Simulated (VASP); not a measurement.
# BP in VASP: single point with PBE+D3(BJ)

Aim: the single point of BP with PBE+D3(BJ).

Everything below comes from runs of VASP 6.6.1. Logs are shortened: lines on timing, memory, paths and dates and some standing lists are left out, and cuts for length are marked.

### Step 1. The cell of the first run

The cell holds a slab with vacuum, 2 atoms: a = 3.233 Å, b = 3.233 Å, c = 22.780 Å, α = 90.00°, β = 90.00°, γ = 120.00°.

### Step 2. Single point, PBE+D3(BJ)

INCAR reads:

```
SYSTEM = BP
  PREC = Accurate
  ENCUT = 420
  EDIFF = 1E-6
  ISMEAR = 0
  SIGMA = 0.04
  LREAL = .FALSE.
  LASPH = .TRUE.
  NELM = 120
  ALGO = Normal
  ISIF = 2
  LWAVE = .FALSE.
  LCHARG = .FALSE.
  LDIPOL = .TRUE.
  IDIPOL = 3
  DIPOL = 0.5 0.5 0.332
  GGA = PE
  IVDW = 12
  NBANDS = 11
  GGA_COMPAT = .FALSE.
  NELMDL = -8
```

KPOINTS reads:

```
Automatic mesh
0
G
  12 12 1
  0 0 0
```

POSCAR reads:

```
BP
1.0
    3.2329762939      0.0000000000      0.0000000000
   -1.6164881469      2.7998396003      0.0000000000
    0.0000000000      0.0000000000     22.7800000000
B P
1 1
Direct
    0.3333333333      0.6666666667      0.3318290086
    0.6666666667      0.3333333333      0.3323278475
```

Potentials or basis: VASP PAW PBE potentials, release 64 (B, P).

The run is started by

```
$ cat potpaw_PBE.64/B/POTCAR potpaw_PBE.64/P/POTCAR > POTCAR
$ mpirun -np 1 vasp_std > vasp.out
```

OUTCAR:

```text
SYSTEM = BP
   PREC = Accurate
   ENCUT = 420
   EDIFF = 1E-6
   ISMEAR = 0
   LREAL = .FALSE.
   LASPH = .TRUE.
   NELM = 120
   ISIF = 2
   GGA = PE
   IVDW = 12
   NELMDL = -8
 IVDW          = 12

 ion  position               nearest neighbor table
   1  0.333  0.667  0.332-   2 1.87   2 1.87   2 1.87
   2  0.667  0.333  0.332-   1 1.87   1 1.87   1 1.87

  LATTYP: Found a hexagonal cell.
 ALAT       =     3.2329762939
 C/A-ratio  =     7.0461388916

  Lattice vectors:

 A1 = (   3.2329762939,   0.0000000000,   0.0000000000)
 A2 = (  -1.6164881469,   2.7998396003,   0.0000000000)
 A3 = (   0.0000000000,   0.0000000000,  22.7800000000)

Analysis of symmetry for initial positions (statically):
=====================================================================
 Subroutine PRICEL returns:
 Original cell was already a primitive cell.

 Routine SETGRP: Setting up the symmetry group for a
 hexagonal supercell.

 Subroutine GETGRP returns: Found  6 space group operations
 (whereof  6 operations were pure point group operations)
 out of a pool of 24 trial point group operations.

The static configuration has the point symmetry C_3v.

Analysis of symmetry for dynamics (positions and initial velocities):
=====================================================================
 Subroutine PRICEL returns:
 Original cell was already a primitive cell.

 Routine SETGRP: Setting up the symmetry group for a
 hexagonal supercell.

 Subroutine GETGRP returns: Found  6 space group operations
 (whereof  6 operations were pure point group operations)
 out of a pool of 24 trial point group operations.

The dynamic configuration has the point symmetry C_3v.

 Subroutine INISYM returns: Found  6 space group operations
 (whereof  6 operations are pure point group operations),
 and found     1 'primitive' translations

----------------------------------------------------------------------------------------

                                     Primitive cell

  volume of cell :     206.2003

  direct lattice vectors                    reciprocal lattice vectors
     3.232976294  0.000000000  0.000000000     0.309312506  0.178581659  0.000000000
    -1.616488147  2.799839600  0.000000000     0.000000000  0.357163317  0.000000000
     0.000000000  0.000000000 22.780000000     0.000000000  0.000000000  0.043898156

  length of vectors
     3.232976294  3.232976294 22.780000000     0.357163317  0.357163317  0.043898156

  position of ions in fractional coordinates (direct lattice)
     0.333333333  0.666666667  0.331829009
     0.666666667  0.333333333  0.332327847

  ion indices of the primitive-cell ions
   primitive index   ion index
                 1           1
                 2           2

----------------------------------------------------------------------------------------

 KPOINTS: Automatic mesh

Automatic generation of k-mesh.
 Grid dimensions read from file:
 generate k-points for:   12   12    1

 Generating k-lattice:

  Cartesian coordinates                     Fractional coordinates (reciprocal lattice)
     0.025776042  0.014881805  0.000000000     0.083333333  0.000000000  0.000000000
     0.000000000  0.029763610  0.000000000     0.000000000  0.083333333  0.000000000
     0.000000000  0.000000000  0.043898156     0.000000000  0.000000000  1.000000000

  Length of vectors
     0.029763610  0.029763610  0.043898156

  Shift w.r.t. Gamma in fractional coordinates (k-lattice)
     0.000000000  0.000000000  0.000000000

 Subroutine IBZKPT returns following result:
 ===========================================

 Found     19 irreducible k-points:

 Following reciprocal coordinates:
            Coordinates               Weight
  0.000000  0.000000  0.000000      1.000000
  0.083333  0.000000  0.000000      6.000000
  0.166667  0.000000  0.000000      6.000000
  0.250000  0.000000  0.000000      6.000000
  0.333333  0.000000  0.000000      6.000000
  0.416667  0.000000  0.000000      6.000000
[... 11 lines left out ...]
  0.333333  0.250000  0.000000     12.000000
  0.333333  0.333333  0.000000      2.000000
   k-points           NKPTS =     19   k-points in BZ     NKDIM =     19   number of bands    NBANDS=     11
   number of dos      NEDOS =    301   number of ions     NIONS =      2
   total plane-waves  NPLWV =  92160
   dimension x,y,z NGX =    24 NGY =   24 NGZ =  160
   dimension x,y,z NGXF=    48 NGYF=   48 NGZF=  320
   ions per type =               1   1
   NGX,Y,Z   is equivalent  to a cutoff of  12.34, 12.34, 11.68 a.u.
   NGXF,Y,Z  is equivalent  to a cutoff of  24.68, 24.68, 23.35 a.u.
 SYSTEM =  BP
   PREC   = accura    normal or accurate (medium, high low for compatibility)
   ISTART =      0    job   : 0-new  1-cont  2-samecut
   ICHARG =      2    charge: 1-file 2-atom 10-const
   ISPIN  =      1    spin polarized calculation?
   LNONCOLLINEAR =      F non collinear calculations
   LSORBIT =      F    spin-orbit coupling
   LASPH  =      T    aspherical Exc in radial PAW
   ENCUT  =  420.0 eV  30.87 Ry    5.56 a.u.   5.40  5.40 38.07*2*pi/ulx,y,z
   NELM   =    120;   NELMIN=  2; NELMDL= -8     # of ELM steps
   EDIFF  = 0.1E-05   stopping-criterion for ELM
   LREAL  =      F    real-space projection
   EDIFFG = 0.1E-04   stopping-criterion for IOM
   NSW    =      0    number of steps for IOM
   IBRION =     -1    ionic relax: 0-MD 1-quasi-New 2-CG
   NFREE  =      0    steps in history (QN), initial steepest desc. (CG)
   ISIF   =      2    stress and relaxation
   ISYM   =      2    0-nonsym 1-usesym 2-fastsym
   POTIM  = 0.5000    time-step for ionic-motion
   TEBEG  =    0.0;   TEEND  =   0.0 temperature during run
   PSTRESS=    0.0 pullay stress
   NELECT =       8.0000    total number of electrons
   NUPDOWN=      -1.0000    fix difference up-down
   EMIN   =  10.00;   EMAX   =-10.00  energy-range for DOS
   EFERMI =   0.00;   METHOD = LEGACY
   ISMEAR =     0;   SIGMA  =   0.04  broadening in eV -4-tet -1-fermi 0-gaus
   EFERMI_NEDOS =   21; number of points for ismear=-14 and -15
   IALGO  =     38    algorithm
   IMIX   =      4    mixing-type and parameters
     AMIX     =   0.40;   BMIX     =  1.00
     AMIX_MAG =   1.60;   BMIX_MAG =  1.00
  volume/ion in A,a.u.               =     103.10       695.75
  Fermi-wavevector in a.u.,A,eV,Ry     =   0.554211  1.047307  4.179025  0.307150
  Thomas-Fermi vector in A             =   1.587418
   LORBIT       =      0    0 simple, 1 ext, 2 COOP (PROOUT), +10 PAW based schemes
   GGA     = PE    functional components
   LHFCALC =     F    Hartree Fock is set to
   AEXX    =    0.0000 exact exchange contribution
   IVDW    =    12    specifies the selected vdW correction
   LEPSILON=     F    determine dielectric tensor
   LRPA    =     F    only Hartree local field effects (RPA)
 non-spin polarized calculation
 Gauss-broadening in eV      SIGMA  =   0.04
  energy-cutoff  :      420.00
  volume of cell :      206.20
 maximum number of plane-waves:      4109
 NGX is ok and might be reduce to    24
   NGX = 11   NGY = 11   NGZ = 77

 number of electron       8.0000000 magnetization

 dipolmoment           0.000000      0.000000     -0.000194 electrons x Angstroem

 Free energy of the ion-electron system (eV)
  ---------------------------------------------------
  ext. energy  EPLUGINS =         0.00000000
  ---------------------------------------------------
  free energy    TOTEN  =       -12.16697886 eV

  energy without entropy =      -12.16697886  energy(sigma->0) =      -12.16697886

 E-fermi :  -3.5471     XC(G=0):  -1.8845

 val. band max:       -3.7614506987   @ k =   0.3333   0.3333   0.0000
 cond. band min:      -2.8352735567   @ k =   0.3333   0.3333   0.0000
 fundamental gap:      0.9261771420
 Fermi energy:        -3.5471006613

 k-point     1 :       0.0000    0.0000    0.0000
  band No.  band energies     occupation
      1     -17.3308      2.00000
      2      -7.8130      2.00000
      3      -5.4095      2.00000
      4      -5.4095      2.00000
      5       0.0483      0.00000
      6       0.8598      0.00000
      7       0.8598      0.00000
      8       1.1716      0.00000
      9       1.4426      0.00000
     10       1.6610      0.00000
     11       2.1662      0.00000

 k-point     2 :       0.0833    0.0000    0.0000
  band No.  band energies     occupation
      1     -17.2268      2.00000
      2      -7.7004      2.00000
      3      -5.9459      2.00000
      4      -5.6097      2.00000
      5       0.1615      0.00000
      6       0.6659      0.00000
      7       1.2831      0.00000
      8       1.3019      0.00000
      9       1.5960      0.00000
     10       2.1609      0.00000
     11       2.2974      0.00000

 k-point     3 :       0.1667    0.0000    0.0000
  band No.  band energies     occupation
      1     -16.9178      2.00000
      2      -7.3651      2.00000
      3      -7.2015      2.00000
      4      -6.0730      2.00000
      5       0.1568      0.00000
      6       0.6312      0.00000
      7       1.6902      0.00000
      8       1.9988      0.00000
      9       2.4106      0.00000
     10       2.6789      0.00000
     11       2.8992      0.00000

 k-point     4 :       0.2500    0.0000    0.0000
  band No.  band energies     occupation
      1     -16.4147      2.00000
      2      -8.6963      2.00000
      3      -6.8176      2.00000
      4      -6.5808      2.00000
      5      -0.2684      0.00000
      6       1.2212      0.00000
      7       1.3186      0.00000
      8       2.3538      0.00000
      9       2.6638      0.00000
     10       3.3501      0.00000
     11       3.5995      0.00000

 k-point     5 :       0.3333    0.0000    0.0000
  band No.  band energies     occupation
      1     -15.7473      2.00000
      2     -10.1651      2.00000
      3      -7.0004      2.00000
      4      -6.0859      2.00000
      5      -0.6417      0.00000
      6      -0.2511      0.00000
      7       2.1037      0.00000
      8       3.2531      0.00000
      9       3.5925      0.00000
     10       4.2614      0.00000
     11       4.5049      0.00000
[... 141 lines left out ...]
 k-point    16 :       0.4167    0.1667    0.0000
  band No.  band energies     occupation
      1     -14.3591      2.00000
      2     -11.8030      2.00000
      3      -8.6936      2.00000
      4      -4.4521      2.00000
      5      -2.3524      0.00000
      6       1.0083      0.00000
      7       3.7909      0.00000
      8       4.2802      0.00000
      9       5.3300      0.00000
     10       6.2623      0.00000
     11       6.5819      0.00000

 k-point    17 :       0.2500    0.2500    0.0000
  band No.  band energies     occupation
      1     -14.7995      2.00000
      2     -10.9056      2.00000
      3      -9.0576      2.00000
      4      -5.0004      2.00000
      5      -1.5187      0.00000
      6       2.3287      0.00000
      7       3.3422      0.00000
      8       3.4440      0.00000
      9       4.0059      0.00000
     10       4.9309      0.00000
     11       5.0610      0.00000

 k-point    18 :       0.3333    0.2500    0.0000
  band No.  band energies     occupation
      1     -14.2205      2.00000
      2     -11.5365      2.00000
      3      -9.5101      2.00000
      4      -4.2346      2.00000
      5      -2.3967      0.00000
      6       2.6295      0.00000
      7       3.0044      0.00000
      8       4.2490      0.00000
      9       5.2576      0.00000
     10       6.1469      0.00000
     11       6.3752      0.00000

 k-point    19 :       0.3333    0.3333    0.0000
  band No.  band energies     occupation
      1     -13.9742      2.00000
      2     -11.6119      2.00000
      3      -9.9215      2.00000
      4      -3.7615      2.00000
      5      -2.8353      0.00000
      6       2.6572      0.00000
      7       3.4643      0.00000
      8       4.6866      0.00000
      9       5.7025      0.00000
     10       6.7743      0.00000
     11       6.8555      0.00000

------------------------ aborting loop because EDIFF is reached ----------------------------------------

 vacuum level on the upper side and lower side of the slab       (xc-potential included)        -0.010        -0.006

 Edisp (eV)   -0.25277

 E8    (eV) :    -0.0995

  FORCE on cell =-STRESS in cart. coord.  units (eV):
  Direction    XX          YY          ZZ          XY          YZ          ZX
  --------------------------------------------------------------------------------------
  -------------------------------------------------------------------------------------
  Total      -0.90478    -0.90478    -0.00499    -0.00000     0.00000    -0.00000
  in kB      -7.03017    -7.03017    -0.03880    -0.00000     0.00000    -0.00000
  external pressure =       -4.70 kB  Pullay stress =        0.00 kB

 VOLUME and BASIS-vectors are now :
 -----------------------------------------------------------------------------
  energy-cutoff  :      420.00
  volume of cell :      206.20
      direct lattice vectors                 reciprocal lattice vectors
     3.232976294  0.000000000  0.000000000     0.309312506  0.178581659  0.000000000
    -1.616488147  2.799839600  0.000000000     0.000000000  0.357163317  0.000000000
     0.000000000  0.000000000 22.780000000     0.000000000  0.000000000  0.043898156

 POSITION                                       TOTAL-FORCE (eV/Angst)
 -----------------------------------------------------------------------------------
     -0.00000      1.86656      7.55906        -0.000000     -0.000000      0.031019
      1.61649      0.93328      7.57043         0.000000      0.000000     -0.031019
 -----------------------------------------------------------------------------------
    total drift:                               -0.000000      0.000000      0.000083

  FREE ENERGIE OF THE ION-ELECTRON SYSTEM (eV)
  ---------------------------------------------------
  free  energy   TOTEN  =       -12.4197496969 eV

  energy  without entropy=      -12.4197496969  energy(sigma->0) =      -12.41974970

 vacuum level on the upper side and lower side of the slab         1.387         1.391
```

Run time: 41 s. Hardware: 1 thread of Intel Xeon (Emerald Rapids), shared host; peak memory 0.29 GiB.

Results:

| Quantity | Value |
| --- | --- |
| Free energy | -12.4197 eV |
| Largest force | 0.031 eV/Å |
| Band gap on the k mesh | 0.93 eV |
| Dispersion energy per atom | -0.126 eV |

Forces on the atoms (eV/Å):
```
B    0.000  0.000  0.031
P    0.000  0.000 -0.031
```
